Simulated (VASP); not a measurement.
# AlTlCl3 (R-3c) in VASP: a series of runs, part 2 of 2

VASP 6.6.1. The steps go on from the part before.

## 3. Single point, PBE

This run uses another cell than the first one, of 26.34 Å³/atom.

INCAR

```
  ALGO = Normal
  EDIFF = 1E-7
  ENCUT = 520
  GGA = PE
  ISIF = 2
  ISMEAR = 0
  LASPH = True
  LCHARG = False
  LREAL = False
  LWAVE = False
  NBANDS = 48
  NELM = 80
  PREC = Accurate
  SIGMA = 0.1
```

KPOINTS

```
k-points
0
Gamma
  6 6 6
```

POSCAR

```
AlTlCl3
1.0
    3.5988679163      2.0778073602      5.8715239004
   -3.5988679163      2.0778073602      5.8715239004
    0.0000000000     -4.1556147205      5.8715239004
Al Tl Cl
2 2 6
Direct
    0.5000000000      0.5000000000      0.5000000000
    0.0000000000      0.0000000000      0.0000000000
    0.7500000000      0.7500000000      0.7500000000
    0.2500000000      0.2500000000      0.2500000000
    0.7673770032      0.2500000000      0.7326229968
    0.7326229968      0.7673770032      0.2500000000
    0.2500000000      0.7326229968      0.7673770032
    0.2326229968      0.7500000000      0.2673770032
    0.2673770032      0.2326229968      0.7500000000
    0.7500000000      0.2673770032      0.2326229968
```

Potentials or basis: VASP PAW PBE potentials, release 64 (Al, Tl_d, Cl).

Started as:

```sh
$ cat potpaw_PBE.64/Al/POTCAR potpaw_PBE.64/Tl_d/POTCAR potpaw_PBE.64/Cl/POTCAR > POTCAR
$ mpirun -np 1 vasp_std > vasp.out
```

OUTCAR:

```text
EDIFF = 1E-7
   ENCUT = 520
   GGA = PE
   ISIF = 2
   ISMEAR = 0
   LASPH = True
   LREAL = False
   NELM = 80
   PREC = Accurate

 ion  position               nearest neighbor table
   1  0.500  0.500  0.500-   6 2.55   9 2.55   7 2.55  10 2.55   5 2.55   8 2.55
   2  0.000  0.000  0.000-   6 2.55   9 2.55   8 2.55   5 2.55   7 2.55  10 2.55
   3  0.750  0.750  0.750-
   4  0.250  0.250  0.250-
   5  0.767  0.250  0.733-   2 2.55   1 2.55
   6  0.733  0.767  0.250-   1 2.55   2 2.55
   7  0.250  0.733  0.767-   1 2.55   2 2.55
   8  0.233  0.750  0.267-   2 2.55   1 2.55
[... 1446 lines left out ...]
  in kB       -0.4090037     -0.4090037     -0.3211623     -0.0000000      0.0000000     -0.0000000
  external PRESSURE =      -0.3797233 kB  Pullay stress =       0.0000000 kB

 VOLUME and BASIS-vectors are now :
 -----------------------------------------------------------------------------
  energy-cutoff  :      520.00
  volume of cell :      263.43
      direct lattice vectors                 reciprocal lattice vectors
     3.598867916  2.077807360  5.871523900     0.138932579  0.080212762  0.056771179
    -3.598867916  2.077807360  5.871523900    -0.138932579  0.080212762  0.056771179
     0.000000000 -4.155614721  5.871523900     0.000000000 -0.160425523  0.056771179

 POSITION                                       TOTAL-FORCE (eV/Angst)
 -----------------------------------------------------------------------------------
      0.00000     -0.00000      8.80729         0.000000      0.000000     -0.000000
      0.00000      0.00000      0.00000         0.000000     -0.000000     -0.000000
      0.00000     -0.00000     13.21093         0.000000     -0.000000     -0.000000
      0.00000     -0.00000      4.40364         0.000000     -0.000000     -0.000000
      1.86197     -0.93059     10.27517        -0.001348     -0.002334     -0.000000
     -0.12508      2.07781     10.27517         0.002695     -0.000000     -0.000000
     -1.73690     -1.14722     10.27517        -0.001348      0.002334     -0.000000
     -1.86197      0.93059      7.33940         0.001348      0.002334     -0.000000
      0.12508     -2.07781      7.33940        -0.002695     -0.000000      0.000000
      1.73690      1.14722      7.33940         0.001348     -0.002334     -0.000000
 -----------------------------------------------------------------------------------
    total drift:                               -0.000000      0.000000      0.000000

  FREE ENERGIE OF THE ION-ELECTRON SYSTEM (eV)
  ---------------------------------------------------
  free  energy   TOTEN  =       -32.9937498912 eV

  energy  without entropy=      -32.9735107879  energy(sigma->0) =      -32.98363034
```

OSZICAR:

```text
N       E                     dE             d eps       ncg     rms          rms(c)
DAV:   1     0.458392815436E+03    0.45839E+03   -0.33655E+04  3072   0.134E+03
DAV:   2     0.538163475999E+01   -0.45301E+03   -0.43890E+03  3888   0.267E+02
DAV:   3    -0.335961388894E+02   -0.38978E+02   -0.38632E+02  3600   0.735E+01
DAV:   4    -0.343061395584E+02   -0.71000E+00   -0.70803E+00  3648   0.116E+01
DAV:   5    -0.343214332548E+02   -0.15294E-01   -0.15287E-01  3752   0.169E+00    0.126E+01
DAV:   6    -0.331433522291E+02    0.11781E+01   -0.20601E+00  3616   0.485E+00    0.743E+00
DAV:   7    -0.329986551890E+02    0.14470E+00   -0.88999E-01  3520   0.308E+00    0.249E+00
DAV:   8    -0.329939703079E+02    0.46849E-02   -0.16861E-01  3536   0.140E+00    0.235E-01
DAV:   9    -0.329930543668E+02    0.91594E-03   -0.12948E-02  3880   0.403E-01    0.133E-01
DAV:  10    -0.329936561395E+02   -0.60177E-03   -0.25041E-03  3568   0.193E-01    0.818E-02
DAV:  11    -0.329937452816E+02   -0.89142E-04   -0.34928E-04  3616   0.779E-02    0.292E-02
DAV:  12    -0.329937498419E+02   -0.45603E-05   -0.93701E-05  3784   0.296E-02    0.763E-03
DAV:  13    -0.329937508495E+02   -0.10076E-05   -0.28990E-06  3592   0.715E-03    0.736E-03
DAV:  14    -0.329937504587E+02    0.39080E-06   -0.36599E-07  3080   0.263E-03    0.423E-03
DAV:  15    -0.329937499187E+02    0.54003E-06   -0.55836E-07  3104   0.293E-03    0.356E-04
DAV:  16    -0.329937498912E+02    0.27498E-07   -0.31143E-08  2328   0.641E-04
   1 F= -.32993750E+02 E0= -.32983630E+02  d E =-.202391E-01
```

Run time: 6.4 min. Hardware: 1 thread of AMD EPYC 9R14 (Zen 4), shared host; peak memory 0.57 GiB.

Results:

```
Free energy            : -32.9937 eV
Pressure               : 0.0 GPa
Band gap on the k mesh : zero (bands 37 and 38 overlap by 0.48 eV)
```

Forces in eV/Å, atoms in the order of the input:
```
Al   0.000  0.000  0.000
Al   0.000  0.000  0.000
Tl   0.000  0.000  0.000
Tl   0.000  0.000  0.000
Cl  -0.001 -0.002  0.000
Cl   0.003  0.000  0.000
Cl  -0.001  0.002  0.000
Cl   0.001  0.002  0.000
Cl  -0.003  0.000  0.000
Cl   0.001 -0.002  0.000
```

Levels at points of the mesh, in eV from the Fermi level:
| k point | band 34 | band 35 | band 36 | band 37 | band 38 | band 39 | band 40 | band 41 |
| --- | --- | --- | --- | --- | --- | --- | --- | --- |
| (0.00, 0.00, 0.00) | -3.75 | -3.68 | -3.68 | -2.77 | 1.85 | 1.85 | 1.85 | 2.69 |
| (0.50, 0.00, 0.00) | -4.05 | -4.01 | -4.01 | -0.45 | -0.45 | 1.06 | 1.06 | 2.26 |
| (0.50, 0.50, 0.00) | -4.21 | -3.93 | -3.69 | -0.37 | 0.63 | 1.41 | 1.50 | 1.72 |
| (0.50, 0.50, 0.50) | -4.06 | -3.95 | -3.95 | -0.44 | -0.44 | 1.04 | 1.04 | 2.32 |

Caveat: spin-orbit coupling is left out, which moves the levels of the heavy elements.
